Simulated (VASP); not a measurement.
# NaH (Pm-3m) in VASP: further runs, part 2 of 2

VASP 6.6.1. Earlier steps stand in the parts before.

## Step 4: Single point, PBE (Cs replaced by Na, lengths x 0.830, strained)

INCAR reads:

```
SYSTEM = NaH
PREC     = Accurate       ! precision mode
ENCUT    = 500            ! plane-wave cutoff, eV
EDIFF    = 1E-6           ! SCF threshold, eV
ISMEAR   = 0              ! smearing method
SIGMA    = 0.02           ! smearing width, eV
LREAL    = .False.        ! projectors in reciprocal space
LASPH    = .True.         ! aspherical terms in the spheres
NELM     = 120            ! most SCF steps
ALGO     = Normal         ! electronic algorithm
ISIF     = 2              ! what is computed and relaxed
LWAVE    = .False.        ! write WAVECAR
LCHARG   = .False.        ! write CHGCAR
GGA      = PE             ! functional
NBANDS   = 11             ! bands
GGA_COMPAT= .False.
```

KPOINTS reads:

```
regular mesh
0
Gamma
  8 8 8
  0 0 0
```

POSCAR reads:

```
NaH
1.0
    3.3014752800      0.0000000000      0.0000000000
    0.0000000000      3.3014752800      0.0000000000
    0.0000000000      0.0000000000      3.3014752800
Na H
1 1
Direct
    0.0000000000      0.0000000000      0.0000000000
    0.5000000000      0.5000000000      0.5000000000
```

Potentials or basis: VASP PAW PBE potentials, release 64 (Na_pv, H).

Run with:

```console
$ cat potpaw_PBE.64/Na_pv/POTCAR potpaw_PBE.64/H/POTCAR > POTCAR
$ mpirun -np 1 vasp_std > vasp.out
```

OUTCAR:

```text
SYSTEM = NaH
   PREC = Accurate
   ENCUT = 500
   EDIFF = 1E-6
   ISMEAR = 0
   LREAL = .False.
   LASPH = .True.
   NELM = 120
   ISIF = 2
   GGA = PE

 ion  position               nearest neighbor table
   1  0.000  0.000  0.000-
   2  0.500  0.500  0.500-

  LATTYP: Found a simple cubic cell.
 ALAT       =     3.3014752800

  Lattice vectors:

 A1 = (   3.3014752800,   0.0000000000,   0.0000000000)
 A2 = (   0.0000000000,   3.3014752800,   0.0000000000)
 A3 = (   0.0000000000,   0.0000000000,   3.3014752800)

Analysis of symmetry for initial positions (statically):
=====================================================================
 Subroutine PRICEL returns:
 Original cell was already a primitive cell.

 Routine SETGRP: Setting up the symmetry group for a
 simple cubic supercell.

 Subroutine GETGRP returns: Found 48 space group operations
 (whereof 48 operations were pure point group operations)
 out of a pool of 48 trial point group operations.

The static configuration has the point symmetry O_h .

Analysis of symmetry for dynamics (positions and initial velocities):
=====================================================================
 Subroutine PRICEL returns:
 Original cell was already a primitive cell.

 Routine SETGRP: Setting up the symmetry group for a
 simple cubic supercell.

 Subroutine GETGRP returns: Found 48 space group operations
 (whereof 48 operations were pure point group operations)
 out of a pool of 48 trial point group operations.

The dynamic configuration has the point symmetry O_h .

 Subroutine INISYM returns: Found 48 space group operations
 (whereof 48 operations are pure point group operations),
 and found     1 'primitive' translations

[... 118 lines left out ...]
   LORBIT       =      0    0 simple, 1 ext, 2 COOP (PROOUT), +10 PAW based schemes
   GGA     = PE    functional components
   LHFCALC =     F    Hartree Fock is set to
   AEXX    =    0.0000 exact exchange contribution
   IVDW    =     0    specifies the selected vdW correction
   LEPSILON=     F    determine dielectric tensor
   LRPA    =     F    only Hartree local field effects (RPA)
 non-spin polarized calculation
 Gauss-broadening in eV      SIGMA  =   0.02
  energy-cutoff  :      500.00
  volume of cell :       35.99
 maximum number of plane-waves:       932
   NGX = 13   NGY = 13   NGZ = 13

 number of electron       8.0000010 magnetization

 Free energy of the ion-electron system (eV)
  ---------------------------------------------------
  ext. energy  EPLUGINS =         0.00000000
  ---------------------------------------------------
  free energy    TOTEN  =        -4.60389455 eV

  energy without entropy =       -4.60389455  energy(sigma->0) =       -4.60389455

 E-fermi :  -0.0706     XC(G=0):  -7.0795

 val. band max:       -0.1807675634   @ k =   0.5000   0.5000   0.5000
 cond. band min:       0.8527732320   @ k =   0.5000   0.0000   0.0000
 fundamental gap:      1.0335407954
 Fermi energy:        -0.0705825802

 k-point     1 :       0.0000    0.0000    0.0000
  band No.  band energies     occupation
      1     -24.7980      2.00000
      2     -24.7980      2.00000
      3     -24.7980      2.00000
      4      -4.6549      2.00000
      5       6.1116      0.00000
      6       9.5110      0.00000
      7       9.5110      0.00000
      8      10.2260      0.00000
      9      10.2260      0.00000
     10      10.2260      0.00000
     11      21.2914      0.00000
[... 309 lines left out ...]
 k-point    24 :       0.5000    0.3750    0.1250
  band No.  band energies     occupation
      1     -24.8510      2.00000
      2     -24.8414      2.00000
      3     -24.7967      2.00000
      4      -1.4938      2.00000
      5       2.9509      0.00000
      6       4.4422      0.00000
      7       6.6222      0.00000
      8      10.1173      0.00000
      9      12.8293      0.00000
     10      13.9131      0.00000
     11      16.9342      0.00000

 [... further k-points ...]

------------------------ aborting loop because EDIFF is reached ----------------------------------------

  FORCE on cell =-STRESS in cart. coord.  units (eV):
  Direction    XX          YY          ZZ          XY          YZ          ZX
  --------------------------------------------------------------------------------------
  -------------------------------------------------------------------------------------
  Total       -0.9745049     -0.9745049     -0.9745049      0.0000000     -0.0000000     -0.0000000
  in kB      -43.3880809    -43.3880809    -43.3880809      0.0000000     -0.0000000     -0.0000000
  external PRESSURE =     -43.3880809 kB  Pullay stress =       0.0000000 kB

 VOLUME and BASIS-vectors are now :
 -----------------------------------------------------------------------------
  energy-cutoff  :      500.00
  volume of cell :       35.99
      direct lattice vectors                 reciprocal lattice vectors
     3.301475280  0.000000000  0.000000000     0.302894892  0.000000000  0.000000000
     0.000000000  3.301475280  0.000000000     0.000000000  0.302894892  0.000000000
     0.000000000  0.000000000  3.301475280     0.000000000  0.000000000  0.302894892

 POSITION                                       TOTAL-FORCE (eV/Angst)
 -----------------------------------------------------------------------------------
      0.00000      0.00000      0.00000         0.000000      0.000000      0.000000
      1.65074      1.65074      1.65074         0.000000      0.000000      0.000000
 -----------------------------------------------------------------------------------
    total drift:                                0.000000      0.000000      0.000000

  FREE ENERGIE OF THE ION-ELECTRON SYSTEM (eV)
  ---------------------------------------------------
  free  energy   TOTEN  =        -4.6038945499 eV

  energy  without entropy=       -4.6038945499  energy(sigma->0) =       -4.60389455
```

OSZICAR:

```text
N       E                     dE             d eps       ncg     rms          rms(c)
DAV:   1     0.345617412446E+02    0.34562E+02   -0.43459E+03   770   0.687E+02
DAV:   2    -0.375664707931E+01   -0.38318E+02   -0.37549E+02   805   0.178E+02
DAV:   3    -0.506424020983E+01   -0.13076E+01   -0.13060E+01   909   0.321E+01
DAV:   4    -0.507464167987E+01   -0.10401E-01   -0.10400E-01   872   0.292E+00
DAV:   5    -0.507475832903E+01   -0.11665E-03   -0.11665E-03   871   0.322E-01    0.299E+00
DAV:   6    -0.469689595530E+01    0.37786E+00   -0.47438E-01   875   0.264E+00    0.130E+00
DAV:   7    -0.459970197519E+01    0.97194E-01   -0.40651E-01   839   0.201E+00    0.416E-01
DAV:   8    -0.460424325054E+01   -0.45413E-02   -0.13592E-02   821   0.892E-01    0.824E-02
DAV:   9    -0.460390983009E+01    0.33342E-03   -0.22655E-03   922   0.353E-01    0.229E-02
DAV:  10    -0.460389180329E+01    0.18027E-04   -0.11261E-04   872   0.573E-02    0.371E-03
DAV:  11    -0.460389424717E+01   -0.24439E-05   -0.33813E-06   844   0.111E-02    0.284E-03
DAV:  12    -0.460389454987E+01   -0.30271E-06   -0.30441E-07   844   0.291E-03
   1 F= -.46038945E+01 E0= -.46038945E+01  d E =-.145062E-17
```

Wall time 6.8 s (1 thread of Intel Xeon Platinum 8259CL at 2.50GHz (Skylake/Cascade Lake), shared host); peak memory 0.13 GiB.

Results:

| Quantity | Value |
| --- | --- |
| Free energy | -4.6039 eV |
| Pressure | -4.3 GPa |
| Band gap on the k mesh | 1.03 eV (least direct gap 3.55 eV) |

Levels at points of the mesh, in eV from the valence-band top:
```
           k point  band 1  band 2  band 3  band 4  band 5  band 6  band 7  band 8
(0.00, 0.00, 0.00)  -24.62  -24.62  -24.62   -4.47    6.29    9.69    9.69   10.41
(0.50, 0.00, 0.00)  -24.68  -24.61  -24.61   -2.52    1.03    8.49   12.26   12.52
(0.50, 0.50, 0.00)  -24.67  -24.67  -24.61   -1.18    3.82    3.82    5.36   12.19
(0.50, 0.50, 0.50)  -24.66  -24.66  -24.66    0.00    6.43    6.43    6.43    7.44
```

Caveat: the cell differs from its parent crystal (Cs replaced by Na, lengths x 0.830, strained); the cell stands under tension.

## Step 5: Single point, PBE (Cs replaced by Na, lengths x 0.830, strained)

INCAR is that of step 4.

KPOINTS reads:

```
regular mesh
0
Gamma
  10 10 10
  0 0 0
```

POSCAR reads:

```
NaH
1.0
    3.0897821273      0.0000000000      0.0000000000
    0.0000000000      3.0897821273      0.0000000000
    0.0000000000      0.0000000000      3.0897821273
Na H
1 1
Direct
    0.0000000000      0.0000000000      0.0000000000
    0.5000000000      0.5000000000      0.5000000000
```

Run with:

```console
$ cat potpaw_PBE.64/Na_pv/POTCAR potpaw_PBE.64/H/POTCAR > POTCAR
$ mpirun -np 1 vasp_std > vasp.out
```

Wall time 13 s (1 thread of Intel Xeon Platinum 8259CL at 2.50GHz (Skylake/Cascade Lake), shared host); peak memory 0.14 GiB.

It converged, with:

```
Free energy            : -4.7450 eV
Pressure               : -2.4 GPa
Band gap on the k mesh : 1.03 eV (least direct gap 4.06 eV)
```

Levels at points of the mesh, in eV from the valence-band top:
```tsv
k point	band 1	band 2	band 3	band 4	band 5	band 6	band 7	band 8
(0.00, 0.00, 0.00)	-24.54	-24.54	-24.54	-5.30	7.62	10.44	10.44	11.61
(0.50, 0.00, 0.00)	-24.66	-24.53	-24.53	-3.03	1.03	9.85	13.40	13.69
(0.50, 0.50, 0.00)	-24.64	-24.64	-24.52	-1.48	4.08	4.08	6.20	13.63
(0.50, 0.50, 0.50)	-24.63	-24.63	-24.63	0.00	6.72	6.72	6.72	8.40
```

Caveat: the cell differs from its parent crystal (Cs replaced by Na, lengths x 0.830, strained). A k mesh can miss the band edges.

## Step 6: Summary

```tsv
cell	k mesh	smearing	gap on the mesh (eV)	pressure (GPa)
a = 3.090 Å, 2 atoms	6 × 6 × 6	gaussian 0.1 eV	1.03	-2.4
a = 3.301 Å, 2 atoms	6 × 6 × 6	gaussian 0.1 eV	1.03	-4.3
a = 3.301 Å, 2 atoms	8 × 8 × 8	gaussian 0.02 eV	1.03	-4.3
a = 3.090 Å, 2 atoms	10 × 10 × 10	gaussian 0.02 eV	1.03	-2.4
```

Alike in all rows: task single point; level PBE; potentials or basis VASP PAW PBE potentials, release 64 (Na_pv, H); no spin polarisation; cutoff (eV) 500.

Caveats: the cell stands under tension (at least some runs).

Total energies depend on the potentials used, so only differences within one code and one set of settings carry meaning.
